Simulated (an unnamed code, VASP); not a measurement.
# P: VASP beside the unnamed code

The input INCAR:

```
ALGO = Normal ; DIPOL = 0.5 0.5 0.341
EDIFF = 1E-6 ; ENCUT = 520
GGA = PE ; IDIPOL = 3
ISIF = 2 ; ISMEAR = -1
LASPH = T ; LCHARG = T
LDIPOL = T ; LELF = T
LREAL = F ; LVACPOTAV = T
LVHAR = T ; LWAVE = F
NBANDS = 18 ; NELM = 100
PREC = Accurate ; SIGMA = 0.02
```

The input KPOINTS:

```
k-points
0
Gamma
  6 8 1
```

POSCAR

```
P
1.0
    4.6275012813      0.0000000000      0.0000000000
    0.0000000000      3.1931115251      0.0000000000
    0.0000000000      0.0000000000     27.8195791164
P
4
Direct
    0.0896676512      0.0000000000      0.3790885903
    0.4103323488      0.5000000000      0.3790885903
    0.5896676512      0.5000000000      0.3038836402
    0.9103323488      0.0000000000      0.3038836402
```

Input for the unnamed code:

```yaml
crystal:
  lattice:
    - [4.6275012813, 0.0, 0.0]
    - [0.0, 3.1931115251, 0.0]
    - [0.0, 0.0, 27.8195791164]
  atoms:
    - { symbol: P, position: [0.0896676512, 0.0, 0.3790885903] }
    - { symbol: P, position: [0.4103323488, 0.5, 0.3790885903] }
    - { symbol: P, position: [0.5896676512, 0.5, 0.3038836402] }
    - { symbol: P, position: [0.9103323488, 0.0, 0.3038836402] }
  periodic: [true, true, false]
kpoints:
  mp_grid: { grid: [6, 8, 1] }
  band_path:
    path:
      - [0.0, 0.0, 0.0]
      - [0.5, 0.0, 0.0]
      - [0.5, 0.5, 0.0]
      - [0.0, 0.5, 0.0]
      - [0.0, -0.078125, 0.0]
    npoints: 1
hamiltonian:
  xc: pbe
scf:
  occupations: { method: fermi_dirac, width: 0.02 }
  n_extra_bands: 5
output:
  forces: true
  stress: true
  eigenvalues: true
  write_density: true
  write_potential: true
  elf: true
  volumetric_format: npy
```

Change from the starting cell: uniaxial_y strain -3.0%.

Alike in both runs: task single point; functional PBE; k mesh 6 × 8 × 1; occupations fermi-dirac, width 0.02 eV; no spin polarisation.

|  | VASP | unnamed code |
| --- | --- | --- |
| version | VASP 6.6.1 | unnamed code |
| potentials or method | VASP PAW PBE potentials, release 64 (P) | plane waves, PAW |
| plane-wave cutoff (eV) | 520 | 420 |
| valence electrons in the cell | 20 | 20 |

```tsv
	VASP	unnamed code	unnamed code less VASP
gap on the k mesh at the Fermi level (eV)	0.77	0.76	-0.017
rms of the force components (eV/Å)	0.135	0.166	+0.0306
```

Atom by atom the forces differ by 0.032 eV/Å (rms over components).

Run times:

|  | VASP | unnamed code |
| --- | --- | --- |
| wall time | not given | 4.5 s |
| run on | 1 core | 2 threads |
| processor | Intel Xeon 6975P-C (Granite Rapids) | AMD EPYC 7R13 (Zen 3) |
| launch command | `mpirun -np 1 vasp_std > vasp.out` | `dft run input.yaml --threads 2 --pin off --max-ram 20275MiB --backend cpu --events-out ev --progress --plain --runs-dir out` |

Each run was timed once on a shared host, so it is rough. A time includes anything else that the run computed. The unnamed code was a development build. These times show the scale of the cost.
